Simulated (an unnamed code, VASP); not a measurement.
## One calculation of PtSe2, two programs

```
CELL_PARAMETERS angstrom
3.72866 0.00000 0.00000
-1.86433 3.22911 0.00000
0.00000 0.00000 5.27703
ATOMIC_POSITIONS crystal
Pt 0.00000 0.00000 0.00000
Se 0.33333 0.66667 0.24622
Se 0.66667 0.33333 0.75378
```

Alike in both runs: task single point; functional HSE06; k mesh 6 × 6 × 2; occupations fermi-dirac, width 0.02 eV; no spin polarisation.

|  | VASP | unnamed code |
| --- | --- | --- |
| version | VASP 6.6.1 | unnamed code |
| potentials or method | VASP PAW PBE potentials, release 64 (Pt, Se) | plane waves, PAW |
| plane-wave cutoff (eV) | 520 | 420 |
| valence electrons in the cell | 22 | 50 |

The unnamed code gave:

* pressure (GPa): -0.5
* traceless stress, the component that is largest in VASP (GPa): 0.48
* rms of the force components (eV/Å): 0.138

**Question.** Estimate VASP's values.

**Answer.** Pressure (GPa): -0.7; traceless stress, the component that is largest in VASP (GPa): 0.48; rms of the force components (eV/Å): 0.142.

Atom by atom the forces differ by 0.003 eV/Å (rms over components). VASP's potentials hold 22 valence electrons a cell and the unnamed code's 50, so a difference there can come from the potentials and not from the codes. The unnamed code's warnings: stress exchange threshold loose, stress scf threshold loose.

The k mesh is coarse, so the values compare programs but aren't converged. Neither program's run includes spin-orbit coupling.

Time and hardware:

- unnamed code: 15 s of wall time on 4 threads (processor not recorded), started by `dft run input.yaml --threads 4 --pin off --max-ram 3686MiB --backend cpu --events-out ev --progress --plain --runs-dir out`.

Each time is that of a single run on a shared host, so it is rough. A time includes anything else that the run computed. The unnamed code was a development build.
